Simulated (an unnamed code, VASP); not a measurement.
**SbPbS2 in VASP and in the unnamed code**

The input INCAR:

```
ALGO = Normal ; EDIFF = 1E-6
ENCUT = 520 ; GGA = PE
ISIF = 2 ; ISMEAR = 0
LASPH = True ; LCHARG = True
LELF = True ; LREAL = False
LVHAR = True ; LWAVE = False
NBANDS = 24 ; NELM = 100
PREC = Accurate ; SIGMA = 0.1
```

Contents of KPOINTS:

```
k-points
0
Gamma
  8 10 10
```

POSCAR

```
SbPbS2
1.0
    4.4136154416     -0.0494175174     -0.0319432085
   -0.0672605921      1.8669421613      6.0637437476
   -0.0216347450     -2.2253911013      6.1826642876
Sb Pb S
1 1 2
Direct
    0.0043997334      0.1392633662      0.1268466718
    0.5091092415      0.8965272224      0.8711438866
    0.4857270693      0.6252837162      0.6560656147
    0.0007662850      0.3389231725      0.3459463495
```

Input for the unnamed code:

```yaml
crystal:
  lattice:
    - [4.4136154416, -0.0494175174, -0.0319432085]
    - [-0.0672605921, 1.8669421613, 6.0637437476]
    - [-0.021634745, -2.2253911013, 6.1826642876]
  atoms:
    - { symbol: Sb, position: [0.0043997334, 0.1392633662, 0.1268466718] }
    - { symbol: Pb, position: [0.5091092415, 0.8965272224, 0.8711438866] }
    - { symbol: S, position: [0.4857270693, 0.6252837162, 0.6560656147] }
    - { symbol: S, position: [0.000766285, 0.3389231725, 0.3459463495] }
basis:
  ecutwfc: 420
kpoints:
  mp_grid: { grid: [8, 10, 10] }
hamiltonian:
  xc: pbe
scf:
  occupations: { method: gaussian, width: 0.1 }
output:
  forces: true
  stress: true
  eigenvalues: true
  populations: true
```

Change from the starting cell: all atoms moved at random, cell strained at random.

Alike in both runs: task single point; functional PBE; k mesh 8 × 10 × 10; occupations gaussian, width 0.1 eV; no spin polarisation.

|  | VASP | unnamed code |
| --- | --- | --- |
| version | VASP 6.6.1 | unnamed code |
| potentials or method | VASP PAW PBE potentials, release 64 (Sb, Pb_d, S), cutoff 520 eV | scalar-relativistic, plane waves, PAW |
| valence electrons in the cell | 31 | 41 |

```tsv
	VASP	unnamed code	unnamed code less VASP
gap on the k mesh at the Fermi level (eV)	none	none	-
pressure (GPa)	-3.7	-3.6	+0.09
traceless stress, the component that is largest in VASP (GPa)	0.63	0.62	-0.011
rms of the force components (eV/Å)	0.149	0.148	-0.0010
```

Atom by atom the forces differ by 0.002 eV/Å (rms over components). A gap of «none» marks a metal or a gap that the smearing closes. VASP's potentials hold 31 valence electrons a cell and the unnamed code's 41, so a difference there can come from the potentials and not from the codes.

Neither program's run includes spin-orbit coupling.
